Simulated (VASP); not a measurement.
Write the native input for VASP 6.6.1 that does the following.

| Property | Result |
| --- | --- |
| Task | single point |
| Functional | r2SCAN |
| Potentials or basis | VASP PAW PBE potentials, release 64 (B, N) |
| Cutoff | 660 eV |
| k mesh | 12 × 12 × 12 |
| Occupations | gaussian, width 0.02 eV |
| Spin | no spin polarisation |
| Dipole correction | no |
| Further INCAR settings | ALGO = Normal; EDIFF = 1e-06; NBANDS = 11 |

Crystal: BN.

```xyz
2
Lattice="0.0000 1.8049 1.8049 1.8049 0.0000 1.8049 1.8049 1.8049 0.0000" Properties=species:S:1:pos:R:3 pbc="T T T"
B     0.0000    0.0000    0.0000
N     0.9024    0.9024    0.9024
```

One way to write it, as run:

POSCAR

```
BN
1.0
    0.0000000000      1.8048651676      1.8048651676
    1.8048651676      0.0000000000      1.8048651676
    1.8048651676      1.8048651676      0.0000000000
B N
1 1
Direct
    0.0000000000      0.0000000000      0.0000000000
    0.2500000000      0.2500000000      0.2500000000
```

INCAR.step1

```
  PREC = Accurate
  ENCUT = 660
  ISMEAR = 0
  SIGMA = 0.02
  LREAL = F
  LASPH = T
  NELM = 120
  NBANDS = 11
  GGA = PE
  ALGO = Normal
  EDIFF = 1E-5
  LWAVE = T
  LCHARG = F
  GGA_COMPAT = F
```

INCAR.step2

```
  PREC = Accurate
  ENCUT = 660
  EDIFF = 1E-6
  ISMEAR = 0
  SIGMA = 0.02
  LREAL = F
  LASPH = T
  NELM = 120
  ALGO = Normal
  ISIF = 2
  LWAVE = F
  LCHARG = F
  METAGGA = R2SCAN
  LMIXTAU = T
  NBANDS = 11
  ISTART = 1
  GGA_COMPAT = F
```

KPOINTS

```
Automatic mesh
0
Gamma
  12 12 12
```

Potentials or basis: VASP PAW PBE potentials, release 64 (B, N).

The run is started by

```sh
$ cat potpaw_PBE.64/B/POTCAR potpaw_PBE.64/N/POTCAR > POTCAR
$ cp INCAR.step1 INCAR
$ mpirun -np 1 vasp_std > vasp.out
$ cp INCAR.step2 INCAR
$ mpirun -np 1 vasp_std > vasp.out
```

Results of the run:

```
Pressure               : 1.2 GPa
Band gap on the k mesh : 4.98 eV (least direct gap 9.55 eV)
```

Caveat: the PAW data sets were made with another functional, which shifts forces and pressure a little.

It took 39 s on 1 thread of Intel Xeon 8481C, with other jobs on the host, peak memory 0.14 GiB.
